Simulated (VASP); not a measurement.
# WC (Immm) in VASP: further runs

WC is run at these levels: RPBE, r2SCAN; tasks: single point.

Program: VASP 6.6.1. These are calculated values, not measurements. Logs are shortened: lines on timing, memory, paths and dates and some standing lists are left out, and cuts for length are marked.

## 1. The cell of the first run

Symmetry: Immm, No. 71, orthorhombic system. The conventional cell has a = 3.074 Å, b = 3.128 Å, c = 4.385 Å, α = 90.00°, β = 90.00°, γ = 90.00°. Within 2.9 Å of W (site symmetry mmm) lie 6 C at 2.19 Å. C (site symmetry mmm) has 6 W at 2.19 Å within 2.9 Å.

## 2. Single point, RPBE

The input, INCAR:

```
ALGO     = Normal         # electronic algorithm
EDIFF    = 1E-6           # SCF threshold, eV
ENCUT    = 600            # plane-wave cutoff, eV
GGA      = RP             # functional
GGA_COMPAT= F            
ISIF     = 2              # what is computed and relaxed
ISMEAR   = 0              # smearing method
LASPH    = T              # aspherical terms in the spheres
LCHARG   = F              # write CHGCAR
LREAL    = F              # projectors in reciprocal space
LWAVE    = F              # write WAVECAR
NBANDS   = 16             # bands
NELM     = 120            # most SCF steps
PREC     = Accurate       # precision mode
SIGMA    = 0.15           # smearing width, eV
```

The input, KPOINTS:

```
k-points
0
Gamma
  18 18 18
```

The input, POSCAR:

```
WC
1.0
    0.0000000000      2.2118699850      2.2118699850
    2.1926840000      0.0191859850      2.1926840000
    2.1926840000      2.1926840000      0.0191859850
W C
1 1
Direct
    0.0000000000      0.0000000000      0.0000000000
    0.5000000000      0.5000000000      0.5000000000
```

Potentials or basis: VASP PAW PBE potentials, release 64 (W_sv, C).

Run with:

```bash
$ cat potpaw_PBE.64/W_sv/POTCAR potpaw_PBE.64/C/POTCAR > POTCAR
$ mpirun -np 1 vasp_std > vasp.out
```

OUTCAR:

```text
EDIFF = 1E-6
   ENCUT = 600
   GGA = RP
   ISIF = 2
   ISMEAR = 0
   LASPH = T
   LREAL = F
   NELM = 120
   PREC = Accurate

 ion  position               nearest neighbor table
   1  0.000  0.000  0.000-   2 2.19   2 2.19   2 2.19   2 2.19   2 2.19   2 2.19
   2  0.500  0.500  0.500-   1 2.19   1 2.19   1 2.19   1 2.19   1 2.19   1 2.19

  LATTYP: Found a body centered orthorhombic cell.
 ALAT       =     3.0737903706
 B/A-ratio  =     1.0176544767
 C/A-ratio  =     1.4266971625

  Lattice vectors:

 A1 = (  -2.1926840000,   2.1926840000,   0.0191859850)
 A2 = (  -2.1926840000,  -2.1926840000,  -0.0191859850)
 A3 = (   2.1926840000,   0.0191859850,   2.1926840000)

Analysis of symmetry for initial positions (statically):
=====================================================================
 Subroutine PRICEL returns:
 Original cell was already a primitive cell.

 Routine SETGRP: Setting up the symmetry group for a
 body centered orthorhombic supercell.

 Subroutine GETGRP returns: Found  8 space group operations
 (whereof  8 operations were pure point group operations)
 out of a pool of  8 trial point group operations.

The static configuration has the point symmetry D_2h.

Analysis of symmetry for dynamics (positions and initial velocities):
=====================================================================
 Subroutine PRICEL returns:
 Original cell was already a primitive cell.

 Routine SETGRP: Setting up the symmetry group for a
 body centered orthorhombic supercell.

 Subroutine GETGRP returns: Found  8 space group operations
 (whereof  8 operations were pure point group operations)
 out of a pool of  8 trial point group operations.

The dynamic configuration has the point symmetry D_2h.

 Subroutine INISYM returns: Found  8 space group operations
 (whereof  8 operations are pure point group operations),
 and found     1 'primitive' translations

----------------------------------------------------------------------------------------

                                     Primitive cell

  volume of cell :      21.0826

  direct lattice vectors                    reciprocal lattice vectors
     0.000000000  2.211869985  2.211869985    -0.228031034  0.226053070  0.226053070
     2.192684000  0.019185985  2.192684000     0.228031034 -0.230043918  0.230043918
     2.192684000  2.192684000  0.019185985     0.228031034  0.230043918 -0.230043918

  length of vectors
     3.128056531  3.100982804  3.100982804     0.392680701  0.397289015  0.397289015

  position of ions in fractional coordinates (direct lattice)
     0.000000000  0.000000000  0.000000000
     0.500000000  0.500000000  0.500000000

  ion indices of the primitive-cell ions
   primitive index   ion index
                 1           1
                 2           2

----------------------------------------------------------------------------------------

 KPOINTS: k-points

Automatic generation of k-mesh.
 Grid dimensions read from file:
 generate k-points for:   18   18   18

 Generating k-lattice:

  Cartesian coordinates                     Fractional coordinates (reciprocal lattice)
    -0.012668391  0.012558504  0.012558504     0.055555556  0.000000000  0.000000000
     0.012668391 -0.012780218  0.012780218     0.000000000  0.055555556 -0.000000000
     0.012668391  0.012780218 -0.012780218     0.000000000  0.000000000  0.055555556

  Length of vectors
     0.021815595  0.022071612  0.022071612

  Shift w.r.t. Gamma in fractional coordinates (k-lattice)
     0.000000000  0.000000000  0.000000000

 Subroutine IBZKPT returns following result:
 ===========================================

 Found    865 irreducible k-points:

 Following reciprocal coordinates:
            Coordinates               Weight
  0.000000  0.000000  0.000000      1.000000
  0.055556  0.000000 -0.000000      4.000000
  0.111111  0.000000 -0.000000      4.000000
  0.166667  0.000000  0.000000      4.000000
  0.222222  0.000000  0.000000      4.000000
  0.277778 -0.000000 -0.000000      4.000000
[... 16 lines left out ...]
 -0.333333  0.055556 -0.000000      8.000000
 -0.277778  0.055556 -0.000000      8.000000
 [... further k-points ...]
   k-points           NKPTS =    865   k-points in BZ     NKDIM =    865   number of bands    NBANDS=     16
   number of dos      NEDOS =    301   number of ions     NIONS =      2
   total plane-waves  NPLWV =  21952
   dimension x,y,z NGX =    28 NGY =   28 NGZ =   28
   dimension x,y,z NGXF=    56 NGYF=   56 NGZF=   56
   ions per type =               1   1
   NGX,Y,Z   is equivalent  to a cutoff of  14.88, 15.01, 15.01 a.u.
   NGXF,Y,Z  is equivalent  to a cutoff of  29.76, 30.02, 30.02 a.u.
 SYSTEM =  unknown system
   PREC   = accura    normal or accurate (medium, high low for compatibility)
   ISTART =      0    job   : 0-new  1-cont  2-samecut
   ICHARG =      2    charge: 1-file 2-atom 10-const
   ISPIN  =      1    spin polarized calculation?
   LNONCOLLINEAR =      F non collinear calculations
   LSORBIT =      F    spin-orbit coupling
   LASPH  =      T    aspherical Exc in radial PAW
   ENCUT  =  600.0 eV  44.10 Ry    6.64 a.u.   6.25  6.19  6.19*2*pi/ulx,y,z
   NELM   =    120;   NELMIN=  2; NELMDL= -5     # of ELM steps
   EDIFF  = 0.1E-05   stopping-criterion for ELM
   LREAL  =      F    real-space projection
   EDIFFG = 0.1E-04   stopping-criterion for IOM
   NSW    =      0    number of steps for IOM
   IBRION =     -1    ionic relax: 0-MD 1-quasi-New 2-CG
   NFREE  =      0    steps in history (QN), initial steepest desc. (CG)
   ISIF   =      2    stress and relaxation
   ISYM   =      2    0-nonsym 1-usesym 2-fastsym
   POTIM  = 0.5000    time-step for ionic-motion
   TEBEG  =    0.0;   TEEND  =   0.0 temperature during run
   PSTRESS=    0.0 pullay stress
   NELECT =      18.0000    total number of electrons
   NUPDOWN=      -1.0000    fix difference up-down
   EMIN   =  10.00;   EMAX   =-10.00  energy-range for DOS
   EFERMI =   0.00;   METHOD = LEGACY
   ISMEAR =     0;   SIGMA  =   0.15  broadening in eV -4-tet -1-fermi 0-gaus
   EFERMI_NEDOS =   21; number of points for ismear=-14 and -15
   IALGO  =     38    algorithm
   IMIX   =      4    mixing-type and parameters
     AMIX     =   0.40;   BMIX     =  1.00
     AMIX_MAG =   1.60;   BMIX_MAG =  1.00
  volume/ion in A,a.u.               =      10.54        71.14
  Fermi-wavevector in a.u.,A,eV,Ry     =   1.553069  2.934875 32.817562  2.412023
  Thomas-Fermi vector in A             =   2.657353
   LORBIT       =      0    0 simple, 1 ext, 2 COOP (PROOUT), +10 PAW based schemes
   GGA     = RP    functional components
   LHFCALC =     F    Hartree Fock is set to
   AEXX    =    0.0000 exact exchange contribution
   IVDW    =     0    specifies the selected vdW correction
   LEPSILON=     F    determine dielectric tensor
   LRPA    =     F    only Hartree local field effects (RPA)
 non-spin polarized calculation
 Gauss-broadening in eV      SIGMA  =   0.15
  energy-cutoff  :      600.00
  volume of cell :       21.08
 maximum number of plane-waves:       721
 NGX is ok and might be reduce to    28

 number of electron      18.0000001 magnetization

 Free energy of the ion-electron system (eV)
  ---------------------------------------------------
  ext. energy  EPLUGINS =         0.00000000
  ---------------------------------------------------
  free energy    TOTEN  =       -20.51843995 eV

  energy without entropy =      -20.50906550  energy(sigma->0) =      -20.51375273

 E-fermi :  12.4852     XC(G=0): -13.6672

 val. band max:       12.4841137678   @ k =  -0.2222   0.1111   0.0556
 cond. band min:      12.4933481220   @ k =  -0.2778   0.2778   0.0000
 fundamental gap:      0.0092343542
 Fermi energy:        12.4852396102

 k-point     1 :       0.0000    0.0000    0.0000
  band No.  band energies     occupation
      1     -62.9763      2.00000
      2     -26.9802      2.00000
      3     -26.9663      2.00000
      4     -26.9503      2.00000
      5      -3.3564      2.00000
      6       9.6335      2.00000
[... 8 lines left out ...]
     15      22.1626      0.00000
     16      35.5312      0.00000

 k-point     2 :       0.0556    0.0000   -0.0000
  band No.  band energies     occupation
      1     -62.9752      2.00000
      2     -26.9953      2.00000
      3     -26.9710      2.00000
      4     -26.9523      2.00000
      5      -3.2705      2.00000
      6       9.3348      2.00000
[... 8 lines left out ...]
     15      22.3613      0.00000
     16      34.4170      0.00000

 k-point     3 :       0.1111    0.0000   -0.0000
  band No.  band energies     occupation
      1     -62.9722      2.00000
      2     -27.0456      2.00000
      3     -26.9773      2.00000
      4     -26.9580      2.00000
      5      -3.0175      2.00000
      6       8.5894      2.00000
[... 8 lines left out ...]
     15      22.9178      0.00000
     16      32.5419      0.00000

 k-point     4 :       0.1667    0.0000    0.0000
  band No.  band energies     occupation
      1     -62.9675      2.00000
      2     -27.1236      2.00000
      3     -26.9853      2.00000
      4     -26.9667      2.00000
      5      -2.6110      2.00000
      6       7.6767      2.00000
[... 8 lines left out ...]
     15      23.6912      0.00000
     16      30.8171      0.00000
[... 324 lines left out ...]
 k-point    22 :      -0.3889    0.0556   -0.0000
  band No.  band energies     occupation
      1     -62.9433      2.00000
      2     -27.4974      2.00000
      3     -27.0338      2.00000
      4     -27.0163      2.00000
      5       0.3030      2.00000
      6       3.6294      2.00000
[... 8 lines left out ...]
     15      25.2154      0.00000
     16      25.5323      0.00000

 k-point    23 :      -0.3333    0.0556   -0.0000
  band No.  band energies     occupation
      1     -62.9474      2.00000
      2     -27.4333      2.00000
      3     -27.0283      2.00000
      4     -27.0068      2.00000
      5      -0.4268      2.00000
      6       4.4618      2.00000
[... 8 lines left out ...]
     15      25.3963      0.00000
     16      26.2095      0.00000

 k-point    24 :      -0.2778    0.0556   -0.0000
  band No.  band energies     occupation
      1     -62.9528      2.00000
      2     -27.3487      2.00000
      3     -27.0197      2.00000
      4     -26.9958      2.00000
      5      -1.1467      2.00000
      6       5.3614      2.00000
[... 8 lines left out ...]
     15      24.9690      0.00000
     16      27.3724      0.00000

 [... further k-points ...]

------------------------ aborting loop because EDIFF is reached ----------------------------------------

  FORCE on cell =-STRESS in cart. coord.  units (eV):
  Direction    XX          YY          ZZ          XY          YZ          ZX
  --------------------------------------------------------------------------------------
  -------------------------------------------------------------------------------------
  Total        0.4724905      0.4878992      0.4878992      0.0000000     -0.3236431      0.0000000
  in kB       35.9069682     37.0779607     37.0779607      0.0000000    -24.5952935      0.0000000
  external PRESSURE =      36.6876299 kB  Pullay stress =       0.0000000 kB

 VOLUME and BASIS-vectors are now :
 -----------------------------------------------------------------------------
  energy-cutoff  :      600.00
  volume of cell :       21.08
      direct lattice vectors                 reciprocal lattice vectors
     0.000000000  2.211869985  2.211869985    -0.228031034  0.226053070  0.226053070
     2.192684000  0.019185985  2.192684000     0.228031034 -0.230043918  0.230043918
     2.192684000  2.192684000  0.019185985     0.228031034  0.230043918 -0.230043918

 POSITION                                       TOTAL-FORCE (eV/Angst)
 -----------------------------------------------------------------------------------
      0.00000      0.00000      0.00000         0.000000     -0.000000      0.000000
      2.19268      2.21187      2.21187         0.000000      0.000000     -0.000000
 -----------------------------------------------------------------------------------
    total drift:                               -0.000000      0.000000      0.000000

  FREE ENERGIE OF THE ION-ELECTRON SYSTEM (eV)
  ---------------------------------------------------
  free  energy   TOTEN  =       -20.5184399530 eV

  energy  without entropy=      -20.5090654986  energy(sigma->0) =      -20.51375273
```

Run time: 9.7 min. Hardware: 1 thread of Intel Xeon 8259CL, shared host; peak memory 0.46 GiB.

Results:

```yaml
Free_energy: -20.5184 eV
Pressure: 3.7 GPa
Band_gap_on_the_k_mesh: zero (bands 9 and 10 overlap by 3.12 eV)
```

Caveat: the cell stands under pressure; the PAW data sets were made with another functional, which shifts forces and pressure a little; spin-orbit coupling is left out, which moves the levels of the heavy elements.

## 3. Single point, r2SCAN (strain -0.0100 x Voigt [0, 0, 0, 1, 0, 0])

The input, POSCAR:

```
WC
1.0
    0.0000000000      2.1817205800      2.1817205800
    2.1926840000     -0.0109634200      2.1926840000
    2.1926840000      2.1926840000     -0.0109634200
W C
1 1
Direct
    0.0000000000      0.0000000000      0.0000000000
    0.5000000000      0.5000000000      0.5000000000
```

The input, INCAR.step1:

```
SYSTEM = WC
PREC = Accurate
ENCUT = 520
ISMEAR = 0
SIGMA = 0.15
LREAL = .False.
LASPH = .True.
NELM = 80
NBANDS = 16
GGA = PE
ALGO = Normal
EDIFF = 1E-4
LWAVE = .True.
LCHARG = .False.
```

The input, INCAR.step2:

```
SYSTEM = WC
PREC = Accurate
ENCUT = 520
EDIFF = 1E-6
ISMEAR = 0
SIGMA = 0.15
LREAL = .False.
LASPH = .True.
NELM = 80
ALGO = Normal
ISIF = 2
LWAVE = .False.
LCHARG = .False.
METAGGA = R2SCAN
LMIXTAU = .True.
NBANDS = 16
ISTART = 1
```

The input, KPOINTS:

```
Automatic mesh
0
Gamma
  18 18 18
  0 0 0
```

Potentials or basis: VASP PAW PBE potentials, release 64 (W_sv, C).

Run with:

```bash
$ cat potpaw_PBE.64/W_sv/POTCAR potpaw_PBE.64/C/POTCAR > POTCAR
$ cp INCAR.step1 INCAR
$ mpirun -np 1 vasp_std > vasp.out
$ cp INCAR.step2 INCAR
$ mpirun -np 1 vasp_std > vasp.out
```

It took 26 min on 1 thread of AMD EPYC 7R43 (Zen 3), shared host; peak memory 0.35 GiB.

Results (log left out):

```
Free energy            : -60.6286 eV
Pressure               : -3.6 GPa
Band gap on the k mesh : zero (bands 9 and 10 overlap by 3.27 eV)
```

Stress tensor (GPa, compression positive):
```
-3.65  0.00  0.00
 0.00 -3.64  1.54
 0.00  1.54 -3.64
```

Levels at points of the mesh, in eV from the Fermi level:
| k point | band 5 | band 6 | band 7 | band 8 | band 9 | band 10 | band 11 | band 12 | band 13 | band 14 |
| --- | --- | --- | --- | --- | --- | --- | --- | --- | --- | --- |
| (0.00, 0.00, 0.00) | -16.71 | -2.91 | -2.84 | -2.76 | -1.20 | -1.15 | -1.11 | -1.02 | -1.02 | 7.03 |
| (0.50, 0.00, 0.00) | -12.04 | -10.18 | -7.01 | -6.92 | 1.07 | 1.17 | 2.53 | 5.33 | 9.19 | 9.24 |
| (0.00, 0.50, 0.00) | -12.08 | -10.20 | -6.94 | -6.85 | 1.01 | 1.12 | 2.47 | 5.40 | 9.12 | 9.17 |
| (0.50, 0.50, 0.00) | -14.50 | -5.90 | -5.88 | -2.70 | -2.70 | 0.86 | 2.34 | 2.35 | 5.72 | 7.69 |
| (0.00, 0.50, 0.50) | -14.50 | -5.90 | -5.88 | -2.76 | -2.63 | 0.86 | 2.35 | 2.35 | 5.72 | 7.69 |

Caveat: the cell differs from its parent crystal (strain -0.0100 x Voigt [0, 0, 0, 1, 0, 0]); the cell stands under tension; the PAW data sets were made with another functional, which shifts forces and pressure a little; spin-orbit coupling is left out, which moves the levels of the heavy elements.

## 4. Single point, r2SCAN (strain +0.0050 x Voigt [0, 0, 0, 1, 0, 0])

The input, POSCAR:

```
WC
1.0
    0.0000000000      2.1981657100      2.1981657100
    2.1926840000      0.0054817100      2.1926840000
    2.1926840000      2.1926840000      0.0054817100
W C
1 1
Direct
    0.0000000000      0.0000000000      0.0000000000
    0.5000000000      0.5000000000      0.5000000000
```

The input, INCAR.step1:

```
SYSTEM = WC
ALGO = Normal ; EDIFF = 1E-4
ENCUT = 520 ; GGA = PE
ISMEAR = 0 ; LASPH = .TRUE.
LCHARG = .FALSE. ; LREAL = .FALSE.
LWAVE = .TRUE. ; NBANDS = 16
NELM = 60 ; PREC = Accurate
SIGMA = 0.15
```

The input, INCAR.step2:

```
SYSTEM = WC
ALGO = Normal ; EDIFF = 1E-7
ENCUT = 520 ; ISIF = 2
ISMEAR = 0 ; ISTART = 1
LASPH = .TRUE. ; LCHARG = .FALSE.
LMIXTAU = .TRUE. ; LREAL = .FALSE.
LWAVE = .FALSE. ; METAGGA = R2SCAN
NBANDS = 16 ; NELM = 60
PREC = Accurate ; SIGMA = 0.15
```

The input, KPOINTS:

```
k-points
0
G
  18 18 18
  0 0 0
```

Run with:

```bash
$ cat potpaw_PBE.64/W_sv/POTCAR potpaw_PBE.64/C/POTCAR > POTCAR
$ cp INCAR.step1 INCAR
$ mpirun -np 1 vasp_std > vasp.out
$ cp INCAR.step2 INCAR
$ mpirun -np 1 vasp_std > vasp.out
```

Wall time 30 min (1 thread of AMD EPYC 7R43 (Zen 3), shared host); peak memory 0.35 GiB.

The run converged. Its results:

- Free energy: -60.6293 eV
- Pressure: -3.7 GPa
- Band gap on the k mesh: zero (bands 9 and 10 overlap by 3.28 eV)

Stress tensor (GPa, compression positive):
```
-3.66  0.00  0.00
 0.00 -3.66 -0.78
 0.00 -0.78 -3.66
```

Levels at points of the mesh, in eV from the Fermi level:
| k point | band 7 | band 8 | band 9 | band 10 | band 11 | band 12 |
| --- | --- | --- | --- | --- | --- | --- |
| (0.00, 0.00, 0.00) | -2.84 | -2.80 | -1.18 | -1.15 | -1.13 | -1.02 |
| (0.50, 0.00, 0.00) | -6.94 | -6.89 | 1.06 | 1.11 | 2.48 | 5.38 |
| (0.00, 0.50, 0.00) | -6.97 | -6.92 | 1.08 | 1.13 | 2.51 | 5.35 |
| (0.50, 0.50, 0.00) | -5.88 | -2.70 | -2.70 | 0.86 | 2.35 | 2.35 |
| (0.00, 0.50, 0.50) | -5.88 | -2.73 | -2.66 | 0.86 | 2.35 | 2.35 |

Caveat: the cell differs from its parent crystal (strain +0.0050 x Voigt [0, 0, 0, 1, 0, 0]); the cell stands under tension; the PAW data sets were made with another functional, which shifts forces and pressure a little; spin-orbit coupling is left out, which moves the levels of the heavy elements.

## 5. Summary

```csv
level,cell,cutoff (eV),gap on the mesh (eV),pressure (GPa)
RPBE,"a = 3.128, b = 3.101, c = 3.101 Å, angles 59.4, 59.7, 59.7°, 2 atoms",600,none,3.7
r2SCAN,"a = 3.085, b = 3.101, c = 3.101 Å, angles 60.3, 60.2, 60.2°, 2 atoms",520,none,-3.6
r2SCAN,"a = 3.109, b = 3.101, c = 3.101 Å, angles 59.8, 59.9, 59.9°, 2 atoms",520,none,-3.7
```

Alike in all rows: task single point; potentials or basis VASP PAW PBE potentials, release 64 (W_sv, C); no spin polarisation; k mesh 18 × 18 × 18; smearing gaussian 0.15 eV.

Caveats: the PAW data sets were made with another functional, which shifts forces and pressure a little; spin-orbit coupling is left out, which moves the levels of the heavy elements; the cell stands under tension (at least some runs); the cell stands under pressure (at least some runs).

Total energies depend on the potentials used, so only differences within one code and one set of settings carry meaning.
